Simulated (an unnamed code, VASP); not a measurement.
## NaHF2: VASP beside the unnamed code

The input INCAR:

```
ALGO = Normal
EDIFF = 1E-6
ENCUT = 520
GGA = PS
ISIF = 2
ISMEAR = 0
IVDW = 12
LASPH = True
LCHARG = False
LREAL = False
LWAVE = False
NBANDS = 19
NELM = 100
PREC = Accurate
SIGMA = 0.05
```

File KPOINTS:

```
k-points
0
Gamma
  9 9 9
```

Contents of POSCAR:

```
NaHF2
1.0
    1.7938500000      1.0356797804      4.2401666667
   -1.7938500000      1.0356797804      4.2401666667
    0.0000000000     -2.0713595608      4.2401666667
Na H F
1 1 2
Direct
    0.0000000000      0.0000000000      0.0000000000
    0.5000000000      0.5000000000      0.5000000000
    0.4168825606      0.4168825606      0.4168825606
    0.5831174394      0.5831174394      0.5831174394
```

Input for the unnamed code:

```yaml
crystal:
  lattice:
    - [1.79385, 1.0356797804, 4.2401666667]
    - [-1.79385, 1.0356797804, 4.2401666667]
    - [0.0, -2.0713595608, 4.2401666667]
  atoms:
    - { symbol: Na, position: [0.0, 0.0, 0.0] }
    - { symbol: H, position: [0.5, 0.5, 0.5] }
    - { symbol: F, position: [0.4168825606, 0.4168825606, 0.4168825606] }
    - { symbol: F, position: [0.5831174394, 0.5831174394, 0.5831174394] }
basis:
  ecutwfc: 520.0
kpoints:
  mp_grid: { grid: [9, 9, 9] }
hamiltonian:
  xc: pbesol
  pseudopotentials: { kind: paw }
  dispersion: d3bj
scf:
  occupations: { method: gaussian, width: 0.05 }
output:
  forces: true
  stress: true
  eigenvalues: true
```

Alike in both runs: task single point; functional PBEsol; dispersion D3(BJ); k mesh 9 × 9 × 9; occupations gaussian, width 0.05 eV; no spin polarisation.

```csv
,VASP,unnamed code
version,VASP 6.6.1,unnamed code
potentials or method,"VASP PAW PBE potentials, release 64 (Na_pv, H, F)","scalar-relativistic, plane waves, PAW"
plane-wave cutoff (eV),520,520
valence electrons in the cell,22,24
```

|  | VASP | unnamed code | unnamed code less VASP |
| --- | --- | --- | --- |
| gap on the k mesh at the Fermi level (eV) | 6.76 | 6.77 | +0.011 |
| least direct gap on the mesh (eV) | 6.77 | 6.78 | +0.010 |
| pressure (GPa) | 6.3 | 6.4 | +0.03 |
| traceless stress, the component that is largest in VASP (GPa) | 16.94 | 16.48 | -0.468 |
| rms of the force components (eV/Å) | 1.267 | 1.235 | -0.0315 |

VASP's potentials were made for PBE, not for PBEsol. Atom by atom the forces differ by 0.032 eV/Å (rms over components). VASP's potentials hold 22 valence electrons a cell and the unnamed code's 24, so a difference there can come from the potentials and not from the codes.

Run times:

|  | VASP | unnamed code |
| --- | --- | --- |
| wall time | not given | 8 s |
| run on | 1 core | 1 thread |
| processor | virtual AMD Turin | Arm Neoverse N1 |
| launch command | `mpirun -np 1 vasp_std > vasp.out` | `dft run input.yaml --threads 1 --pin off --max-ram 2048MiB --backend cpu --events-out ev --progress --plain --runs-dir out` |

Each run was timed once on a host shared with other jobs, which can slow it. A time includes anything else that the run computed. The unnamed code was a development build. These times show the scale of the cost.
